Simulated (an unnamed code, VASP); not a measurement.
## AlCr5N6: VASP beside the unnamed code

```
Al Cr N
1.0
     3.17416    0.00000    0.00000
    -1.58708    2.74891    0.00000
     0.00000    0.00000   15.55016
Al Cr N
1 5 6
Direct
  0.00000 0.00000 0.50000
  0.33333 0.66667 0.83333
  0.66667 0.33333 0.66667
  0.33333 0.66667 0.33333
  0.66667 0.33333 0.16667
  0.00000 0.00000 0.00000
  0.00000 0.00000 0.75000
  0.33333 0.66667 0.58333
  0.66667 0.33333 0.41667
  0.00000 0.00000 0.25000
  0.33333 0.66667 0.08333
  0.66667 0.33333 0.91667
```

Alike in both runs: task single point; functional PBE; k mesh 6 × 6 × 1; occupations gaussian, width 0.1 eV; collinear spin.

|  | VASP | unnamed code |
| --- | --- | --- |
| version | VASP 6.6.1 | unnamed code |
| potentials or method | VASP PAW PBE potentials, release 64 (Al, Cr_pv, N) | scalar-relativistic, plane waves, PAW |
| plane-wave cutoff (eV) | 600 | 420 |
| valence electrons in the cell | 93 | 103 |

|  | VASP | unnamed code | unnamed code less VASP |
| --- | --- | --- | --- |
| gap on the k mesh at the Fermi level (eV) | none | none | - |
| rms of the force components (eV/Å) | 0.128 | 0.121 | -0.0065 |
| net moment per atom (μB) | 1.24 | 1.24 | 0.000 |
| size of the moment on the site where the two differ most (μB) | 2.94 | 2.67 | -0.274 |

Site moments also hang on the region over which each program counts them. Atom by atom the forces differ by 0.007 eV/Å (rms over components). A gap of «none» marks a metal or a gap that the smearing closes. The functional is the same, so the differences come from potentials, cutoffs and numerics. VASP's potentials hold 93 valence electrons a cell and the unnamed code's 103, so a difference there can come from the potentials and not from the codes.

The k mesh is coarse, so the values compare programs but aren't converged.

Time and hardware:

|  | VASP | unnamed code |
| --- | --- | --- |
| wall time | not given | 58 s |
| run on | 1 core | 1 thread |
| processor | virtual AMD Turin | Intel Xeon at 2.5 GHz (Skylake/Cascade Lake) |
| launch command | `mpirun -np 1 vasp_std > vasp.out` | `dft run input.yaml --threads 1 --pin off --max-ram 2560MiB --backend cpu --events-out ev --progress --plain --runs-dir out` |

Each run was timed once on a shared host, so it is rough. A time includes anything else that the run computed. The unnamed code was a development build. These times show the scale of the cost.
